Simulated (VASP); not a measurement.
Set up this calculation in VASP 6.6.1, as the native input.

| Property | Result |
| --- | --- |
| Task | relaxation of cell and atoms |
| Functional | PBE |
| Potentials or basis | VASP PAW PBE potentials, release 64 (Sn_d, P) |
| Cutoff | 500 eV |
| k mesh | 12 × 12 × 6 |
| Occupations | gaussian, width 0.1 eV |
| Spin | no spin polarisation |
| Dipole correction | no |
| Further INCAR settings | ALGO = Normal; EDIFF = 1e-07; IBRION = 2; EDIFFG = -0.01; NSW = 100; ISIF = 3 |

The structure of SnP5 lies in POSCAR:

```
SnP5
1.0
    4.8423725982      0.0000000000      0.0000000000
   -2.4211862991      4.1936176846      0.0000000000
    0.0000000000      0.0000000000      8.0412683731
Sn P
1 5
Direct
    0.0000000000      0.0000000000      0.5000000000
    0.5000000000      0.0000000000      0.0000000000
    0.0000000000      0.5000000000      0.0000000000
    0.5000000000      0.5000000000      0.0000000000
    0.0000000000      0.0000000000      0.1439073362
    0.0000000000      0.0000000000      0.8560926638
```

The cell was generated, and may not be a known phase.

The input as run:

INCAR

```
SYSTEM = SnP5
  PREC = Accurate
  ENCUT = 500
  EDIFF = 1E-7
  ISMEAR = 0
  SIGMA = 0.1
  LREAL = .False.
  LASPH = .True.
  NELM = 120
  ALGO = Normal
  ISIF = 3
  LWAVE = .False.
  LCHARG = .False.
  GGA = PE
  IBRION = 2
  NSW = 100
  EDIFFG = -0.01
  GGA_COMPAT = .False.
  NELMIN = 4
```

KPOINTS

```
Automatic mesh
0
Gamma
  12 12 6
  0 0 0
```

Potentials or basis: VASP PAW PBE potentials, release 64 (Sn_d, P).

Command:

```sh
$ cat potpaw_PBE.64/Sn_d/POTCAR potpaw_PBE.64/P/POTCAR > POTCAR
$ mpirun -np 1 vasp_std > vasp.out
```

Results of the run:

The relaxed volume is 27.01 Å³/atom. The relaxed cell is a = 4.881 Å, b = 4.881 Å, c = 7.853 Å, α = 90.00°, β = 90.00°, γ = 120.00° and the space group after relaxing (to 0.1 Å) is P6/mmm (No. 191). The energy gained by relaxing is 6.0 meV/atom and the ionic steps are 8. The pressure after relaxing is 0.0 GPa and the band gap on the k mesh is zero (an odd number of electrons rules out a gap without spin polarisation).

Caveat: spin-orbit coupling is left out, which moves the levels of the heavy elements; an odd number of electrons without spin polarisation forces a metal; a magnetic or distorted state may lie lower.

Run time: 18 min on 1 thread of Intel(R) Xeon(R) Platinum 8259CL CPU @ 2.50GHz (Skylake/Cascade Lake), with other jobs on the host, peak memory 0.43 GiB.
